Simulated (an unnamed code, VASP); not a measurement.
One calculation of C, two programs

The input INCAR:

```
  PREC = Accurate
  ENCUT = 600
  EDIFF = 1E-7
  ISMEAR = 0
  SIGMA = 0.02
  LREAL = False
  LASPH = True
  NELM = 120
  ALGO = Normal
  ISIF = 3
  LWAVE = False
  LCHARG = False
  GGA = CA
  IBRION = 2
  NSW = 100
  EDIFFG = -0.002
  GGA_COMPAT = False
  NELMIN = 4
```

File KPOINTS:

```
regular mesh
0
Gamma
  12 12 12
```

POSCAR

```
C
1.0
    0.0000000000      1.7657957124      1.7657957124
    1.7657957124      0.0000000000      1.7657957124
    1.7657957124      1.7657957124      0.0000000000
C
2
Direct
    0.0000000000      0.0000000000      0.0000000000
    0.2500000000      0.2500000000      0.2500000000
```

Input for the unnamed code:

```yaml
crystal:
  lattice:
    - [0.0, 1.7657957124, 1.7657957124]
    - [1.7657957124, 0.0, 1.7657957124]
    - [1.7657957124, 1.7657957124, 0.0]
  atoms:
    - { symbol: C, position: [0.0, 0.0, 0.0] }
    - { symbol: C, position: [0.25, 0.25, 0.25] }
basis:
  ecutwfc: 420
kpoints:
  mp_grid: { grid: [12, 12, 12] }
hamiltonian:
  xc: lda
  pseudopotentials: { kind: paw, paw: { folder: soft_1 } }
scf:
  occupations: { method: gaussian, width: 0.02 }
output:
  forces: true
  stress: true
  eigenvalues: true
relax:
  adjacent_minimum: "off"
  f_tol: 0.002
  max_steps: 80
  cell: { stress_tol: 0.02 }
```

Alike in both runs: task relaxation of cell and atoms; functional LDA; k mesh 12 × 12 × 12; occupations gaussian, width 0.02 eV; no spin polarisation.

|  | VASP | unnamed code |
| --- | --- | --- |
| version | VASP 6.6.1 | unnamed code |
| potentials or method | VASP PAW LDA potentials, release 64 (C), cutoff 600 eV | scalar-relativistic, plane waves, PAW |
| valence electrons in the cell | 8 | 8 |

The unnamed code gave:

```
gap on the k mesh at the Fermi level, each at its own relaxed structure (eV) : 4.20
relaxed volume (Å³/atom)                                                     : 5.51
relaxed cell length with the largest relative difference (Å)                 : 2.497
```

Q: Which values does VASP return?

A: gap on the k mesh at the Fermi level, each at its own relaxed structure (eV): 4.19; relaxed volume (Å³/atom): 5.52; relaxed cell length with the largest relative difference (Å): 2.499.

LDA's correlation is that of Perdew and Zunger in VASP and of Perdew and Wang (1992) in the unnamed code.

Run times:

- unnamed code: 2.3 s of wall time on 2 threads of an Intel Xeon Platinum 8259CL (Skylake/Cascade Lake), started by `dft run input.yaml --threads 2 --pin off --max-ram 5120MiB --backend cpu --events-out ev --progress --plain --runs-dir out`.

Each time is that of a single run on a shared host, so it is rough. The unnamed code's time covers its whole relaxation, of 4 steps. The unnamed code was a development build. These times show the scale of the cost.
